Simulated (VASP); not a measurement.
SrHf2O5:

```
CELL_PARAMETERS angstrom
0.00781 -0.07082 4.07437
-4.10365 0.01863 -0.00782
2.08221 -6.74700 0.11957
ATOMIC_POSITIONS crystal
Sr 0.98880 0.02260 0.99654
Hf 0.49741 0.62348 0.31529
Hf 0.52370 0.31873 0.67192
O 0.97426 0.65769 0.29154
O 0.46824 0.20370 0.32692
O 0.54292 0.80236 0.64503
O 0.00881 0.37678 0.74985
O 0.49585 0.49467 0.00291
```

```yaml
Program: VASP 6.6.1
Task: relaxation of cell and atoms
Functional: PBE
Potentials_or_basis: VASP PAW PBE potentials, release 64 (Sr_sv, Hf_pv, O)
Cutoff: 600 eV
k_mesh: 4 × 4 × 4
Occupations: gaussian, width 0.1 eV
Spin: no spin polarisation
```

At the start: pressure 2.6 GPa; volume 14.08 Å³/atom.

Task: Where does the relaxation end?

Result: Over 48 steps the energy falls by 217.3 meV/atom and the volume is 13.89 Å³/atom (-1.3 %); space group Amm2 (No. 38, to 0.05 Å).

The path:
```
step  energy change (eV)  largest force (eV/Å)  pressure (GPa)  volume (Å³)
   1              0.0000                8.1119            2.58       112.62
   3             -1.2349                1.2233           -5.13       114.23
   5             -1.2391                1.2297           -5.14       114.10
   7             -1.4738                0.9178            2.69       109.16
   9             -1.5967                0.5476           -0.18       110.87
  11             -1.6673                0.5546           -0.62       111.51
  13             -1.6909                0.2466            0.66       110.67
  15             -1.6996                0.1598           -0.56       111.51
  17             -1.7049                0.1901            0.42       110.96
  19             -1.7086                0.1226           -0.09       111.28
  21             -1.7129                0.1347           -0.19       111.40
  23             -1.7167                0.1645            0.62       110.89
  25             -1.7206                0.1291            0.01       111.28
  27             -1.7251                0.1270           -0.27       111.45
  29             -1.7292                0.1173            0.11       111.16
  31             -1.7318                0.0902           -0.05       111.21
  33             -1.7336                0.0628            0.03       111.11
  35             -1.7349                0.0583           -0.03       111.12
  37             -1.7363                0.0771            0.10       111.04
  39             -1.7374                0.0546            0.10       111.03
  41             -1.7376                0.0385           -0.11       111.16
  43             -1.7380                0.0310            0.04       111.08
  45             -1.7382                0.0326           -0.04       111.13
  47             -1.7384                0.0263            0.04       111.09
  48             -1.7385                0.0167           -0.03       111.14
```

Final structure:
```cif
data_structure
_symmetry_space_group_name_H-M 'P 1'
_symmetry_Int_Tables_number 1
_cell_length_a 4.0727
_cell_length_b 4.1130
_cell_length_c 6.9456
_cell_angle_alpha 107.208
_cell_angle_beta 90.022
_cell_angle_gamma 90.006
_cell_volume 111.14
loop_
_atom_site_label
_atom_site_type_symbol
_atom_site_fract_x
_atom_site_fract_y
_atom_site_fract_z
_atom_site_occupancy
Sr1 Sr 0.99989 0.03395 0.00016 1
Hf1 Hf 0.50014 0.65369 0.31002 1
Hf2 Hf 0.50003 0.34333 0.68997 1
O1 O 0.00017 0.65756 0.26268 1
O2 O 0.50006 0.18166 0.36226 1
O3 O 0.49976 0.81895 0.63750 1
O4 O 0.00001 0.39377 0.73741 1
O5 O 0.49994 0.41710 0.00001 1
```

Timing: the PBE cell relaxation behind this (8 atoms in its input) took 32 min of wall time on one MPI rank of Intel Xeon 6975P-C (Granite Rapids). Command: `mpirun -np 1 vasp_std > vasp.out`. The host was shared with other jobs.
